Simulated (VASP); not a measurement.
# Rh (Im-3m) in VASP: notebook, part 2 of 2

VASP 6.6.1. Earlier steps stand in the parts before.

## 4. Single point, r2SCAN (13.86 Å³/atom)

This run uses another cell than the first one, of 13.86 Å³/atom.

Contents of POSCAR:

```
Rh
1.0
   -1.5133115790      1.5133115790      1.5133115790
    1.5133115790     -1.5133115790      1.5133115790
    1.5133115790      1.5133115790     -1.5133115790
Rh
1
Direct
    0.0000000000      0.0000000000      0.0000000000
```

Contents of INCAR.step1:

```
SYSTEM = Rh
  PREC = Accurate
  ENCUT = 680
  ISMEAR = 0
  SIGMA = 0.05
  LREAL = .FALSE.
  LASPH = .TRUE.
  NELM = 120
  NBANDS = 14
  GGA = PE
  ALGO = Normal
  EDIFF = 1E-5
  LWAVE = .TRUE.
  LCHARG = .FALSE.
  GGA_COMPAT = .FALSE.
```

Contents of INCAR.step2:

```
SYSTEM = Rh
  PREC = Accurate
  ENCUT = 680
  EDIFF = 1E-6
  ISMEAR = 0
  SIGMA = 0.05
  LREAL = .FALSE.
  LASPH = .TRUE.
  NELM = 120
  ALGO = Normal
  ISIF = 2
  LWAVE = .FALSE.
  LCHARG = .FALSE.
  METAGGA = R2SCAN
  LMIXTAU = .TRUE.
  NBANDS = 14
  ISTART = 1
  GGA_COMPAT = .FALSE.
```

Contents of KPOINTS:

```
regular mesh
0
G
  20 20 20
  0 0 0
```

Potentials or basis: VASP PAW PBE potentials, release 64 (Rh_sv_GW).

Command:

```bash
> cat potpaw_PBE.64/Rh_sv_GW/POTCAR > POTCAR
> cp INCAR.step1 INCAR
> mpirun -np 1 vasp_std > vasp.out
> cp INCAR.step2 INCAR
> mpirun -np 1 vasp_std > vasp.out
```

OUTCAR:

```text
SYSTEM = Rh
   PREC = Accurate
   ENCUT = 680
   EDIFF = 1E-6
   ISMEAR = 0
   LREAL = .FALSE.
   LASPH = .TRUE.
   NELM = 120
   ISIF = 2
   METAGGA = R2SCAN
   ISTART = 1

 ion  position               nearest neighbor table
   1  0.000  0.000  0.000-

  LATTYP: Found a body centered cubic cell.
 ALAT       =     3.0266231580

  Lattice vectors:

 A1 = (  -1.5133115790,   1.5133115790,   1.5133115790)
 A2 = (   1.5133115790,  -1.5133115790,   1.5133115790)
 A3 = (   1.5133115790,   1.5133115790,  -1.5133115790)

Analysis of symmetry for initial positions (statically):
=====================================================================
 Subroutine PRICEL returns:
 Original cell was already a primitive cell.

 Routine SETGRP: Setting up the symmetry group for a
 body centered cubic supercell.

 Subroutine GETGRP returns: Found 48 space group operations
 (whereof 48 operations were pure point group operations)
 out of a pool of 48 trial point group operations.

The static configuration has the point symmetry O_h .

Analysis of symmetry for dynamics (positions and initial velocities):
=====================================================================
 Subroutine PRICEL returns:
 Original cell was already a primitive cell.

 Routine SETGRP: Setting up the symmetry group for a
 body centered cubic supercell.

 Subroutine GETGRP returns: Found 48 space group operations
 (whereof 48 operations were pure point group operations)
 out of a pool of 48 trial point group operations.

The dynamic configuration has the point symmetry O_h .

 Subroutine INISYM returns: Found 48 space group operations
 (whereof 48 operations are pure point group operations),
 and found     1 'primitive' translations

----------------------------------------------------------------------------------------

                                     Primitive cell

  volume of cell :      13.8626

  direct lattice vectors                    reciprocal lattice vectors
    -1.513311579  1.513311579  1.513311579     0.000000000  0.330401225  0.330401225
     1.513311579 -1.513311579  1.513311579     0.330401225  0.000000000  0.330401225
     1.513311579  1.513311579 -1.513311579     0.330401225  0.330401225  0.000000000

  length of vectors
     2.621132543  2.621132543  2.621132543     0.467257894  0.467257894  0.467257894

  position of ions in fractional coordinates (direct lattice)
     0.000000000  0.000000000  0.000000000

  ion indices of the primitive-cell ions
   primitive index   ion index
                 1           1

----------------------------------------------------------------------------------------

 KPOINTS: regular mesh

Automatic generation of k-mesh.
 Grid dimensions read from file:
 generate k-points for:   20   20   20

 Generating k-lattice:

  Cartesian coordinates                     Fractional coordinates (reciprocal lattice)
     0.000000000  0.016520061  0.016520061     0.050000000  0.000000000  0.000000000
     0.016520061  0.000000000  0.016520061     0.000000000  0.050000000  0.000000000
     0.016520061  0.016520061  0.000000000     0.000000000  0.000000000  0.050000000

  Length of vectors
     0.023362895  0.023362895  0.023362895

  Shift w.r.t. Gamma in fractional coordinates (k-lattice)
     0.000000000  0.000000000  0.000000000

 Subroutine IBZKPT returns following result:
 ===========================================

 Found    256 irreducible k-points:

 Following reciprocal coordinates:
            Coordinates               Weight
  0.000000  0.000000  0.000000      1.000000
  0.050000  0.000000  0.000000     12.000000
  0.100000  0.000000  0.000000     12.000000
  0.150000  0.000000  0.000000     12.000000
  0.200000  0.000000  0.000000     12.000000
  0.250000  0.000000  0.000000     12.000000
[... 16 lines left out ...]
  0.200000  0.100000  0.000000     48.000000
  0.250000  0.100000 -0.000000     48.000000
 [... further k-points ...]
   k-points           NKPTS =    256   k-points in BZ     NKDIM =    256   number of bands    NBANDS=     14
   number of dos      NEDOS =    301   number of ions     NIONS =      1
   total plane-waves  NPLWV =  13824
   dimension x,y,z NGX =    24 NGY =   24 NGZ =   24
   dimension x,y,z NGXF=    48 NGYF=   48 NGZF=   48
   ions per type =               1
   NGX,Y,Z   is equivalent  to a cutoff of  15.22, 15.22, 15.22 a.u.
   NGXF,Y,Z  is equivalent  to a cutoff of  30.44, 30.44, 30.44 a.u.
 SYSTEM =  Rh
   PREC   = accura    normal or accurate (medium, high low for compatibility)
   ISTART =      1    job   : 0-new  1-cont  2-samecut
   ICHARG =      0    charge: 1-file 2-atom 10-const
   ISPIN  =      1    spin polarized calculation?
   LNONCOLLINEAR =      F non collinear calculations
   LSORBIT =      F    spin-orbit coupling
   LASPH  =      T    aspherical Exc in radial PAW
   ENCUT  =  680.0 eV  49.98 Ry    7.07 a.u.   5.57  5.57  5.57*2*pi/ulx,y,z
   NELM   =    120;   NELMIN=  2; NELMDL=  0     # of ELM steps
   EDIFF  = 0.1E-05   stopping-criterion for ELM
   LREAL  =      F    real-space projection
   EDIFFG = 0.1E-04   stopping-criterion for IOM
   NSW    =      0    number of steps for IOM
   IBRION =     -1    ionic relax: 0-MD 1-quasi-New 2-CG
   NFREE  =      0    steps in history (QN), initial steepest desc. (CG)
   ISIF   =      2    stress and relaxation
   ISYM   =      2    0-nonsym 1-usesym 2-fastsym
   POTIM  = 0.5000    time-step for ionic-motion
   TEBEG  =    0.0;   TEEND  =   0.0 temperature during run
   PSTRESS=    0.0 pullay stress
   NELECT =      17.0000    total number of electrons
   NUPDOWN=      -1.0000    fix difference up-down
   EMIN   =  10.00;   EMAX   =-10.00  energy-range for DOS
   EFERMI =   0.00;   METHOD = LEGACY
   ISMEAR =     0;   SIGMA  =   0.05  broadening in eV -4-tet -1-fermi 0-gaus
   EFERMI_NEDOS =   21; number of points for ismear=-14 and -15
   IALGO  =     38    algorithm
   IMIX   =      4    mixing-type and parameters
     AMIX     =   0.40;   BMIX     =  1.00
     AMIX_MAG =   1.60;   BMIX_MAG =  1.00
  volume/ion in A,a.u.               =      13.86        93.55
  Fermi-wavevector in a.u.,A,eV,Ry     =   1.752304  3.311374 41.777632  3.070569
  Thomas-Fermi vector in A             =   2.822660
   LORBIT       =      0    0 simple, 1 ext, 2 COOP (PROOUT), +10 PAW based schemes
   METAGGA = R2SCAN    functional components
   LHFCALC =     F    Hartree Fock is set to
   AEXX    =    0.0000 exact exchange contribution
   IVDW    =     0    specifies the selected vdW correction
   LEPSILON=     F    determine dielectric tensor
   LRPA    =     F    only Hartree local field effects (RPA)
 non-spin polarized calculation
 Gauss-broadening in eV      SIGMA  =   0.05
  energy-cutoff  :      680.00
  volume of cell :       13.86
 maximum number of plane-waves:       586
   NGX = 11   NGY = 11   NGZ = 11

 number of electron      17.0000000 magnetization

 Free energy of the ion-electron system (eV)
  ---------------------------------------------------
  ext. energy  EPLUGINS =         0.00000000
  ---------------------------------------------------
  free energy    TOTEN  =       -22.91519990 eV

  energy without entropy =      -22.91234556  energy(sigma->0) =      -22.91377273

 E-fermi :  10.3278     XC(G=0): -15.1684

 val. band max:       10.3252461645   @ k =   0.3500   0.0500   0.0000
 cond. band min:      10.3326431144   @ k =   0.3500   0.2500   0.0500
 fundamental gap:      0.0073969499
 Fermi energy:        10.3277588858

 k-point     1 :       0.0000    0.0000    0.0000
  band No.  band energies     occupation
      1     -70.4145      2.00000
      2     -37.0634      2.00000
      3     -37.0634      2.00000
      4     -37.0634      2.00000
      5       2.4983      2.00000
      6       7.3572      2.00000
      7       7.3572      2.00000
      8       7.3572      2.00000
      9       9.8553      2.00000
     10       9.8553      2.00000
     11      29.4795      0.00000
     12      29.4795      0.00000
     13      29.4795      0.00000
     14      40.2581      0.00000
[... 375 lines left out ...]
 k-point    24 :       0.2500    0.1000   -0.0000
  band No.  band energies     occupation
      1     -70.3252      2.00000
      2     -37.5836      2.00000
      3     -37.2400      2.00000
      4     -37.0911      2.00000
      5       4.9149      2.00000
      6       6.3249      2.00000
      7       7.6364      2.00000
      8       9.3884      2.00000
      9      10.1715      1.99999
     10      10.8199      0.00000
     11      25.8215      0.00000
     12      27.5488      0.00000
     13      31.9868      0.00000
     14      33.6976      0.00000

 [... further k-points ...]

------------------------ aborting loop because EDIFF is reached ----------------------------------------

  FORCE on cell =-STRESS in cart. coord.  units (eV):
  Direction    XX          YY          ZZ          XY          YZ          ZX
  --------------------------------------------------------------------------------------
  -------------------------------------------------------------------------------------
  Total        0.4004975      0.4004975      0.4004975      0.0000000     -0.0000000      0.0000000
  in kB       46.2876722     46.2876722     46.2876722      0.0000000     -0.0000000      0.0000000
  external PRESSURE =      46.2876722 kB  Pullay stress =       0.0000000 kB

 VOLUME and BASIS-vectors are now :
 -----------------------------------------------------------------------------
  energy-cutoff  :      680.00
  volume of cell :       13.86
      direct lattice vectors                 reciprocal lattice vectors
    -1.513311579  1.513311579  1.513311579     0.000000000  0.330401225  0.330401225
     1.513311579 -1.513311579  1.513311579     0.330401225  0.000000000  0.330401225
     1.513311579  1.513311579 -1.513311579     0.330401225  0.330401225  0.000000000

 POSITION                                       TOTAL-FORCE (eV/Angst)
 -----------------------------------------------------------------------------------
      0.00000      0.00000      0.00000         0.000000      0.000000     -0.000000
 -----------------------------------------------------------------------------------
    total drift:                                0.000000      0.000000     -0.000000

  FREE ENERGIE OF THE ION-ELECTRON SYSTEM (eV)
  ---------------------------------------------------
  free  energy   TOTEN  =       -22.9151998972 eV

  energy  without entropy=      -22.9123455621  energy(sigma->0) =      -22.91377273
```

Run time: 2.1 min. Hardware: 1 thread of Intel Xeon Platinum 8488C (Sapphire Rapids), shared host; peak memory 0.23 GiB.

What came out:

| Quantity | Value |
| --- | --- |
| Free energy | -22.9152 eV |
| Pressure | 4.6 GPa |
| Band gap on the k mesh | zero (an odd number of electrons rules out a gap without spin polarisation) |

Caveat: the cell stands under pressure; the PAW data sets were made with another functional, which shifts forces and pressure a little.
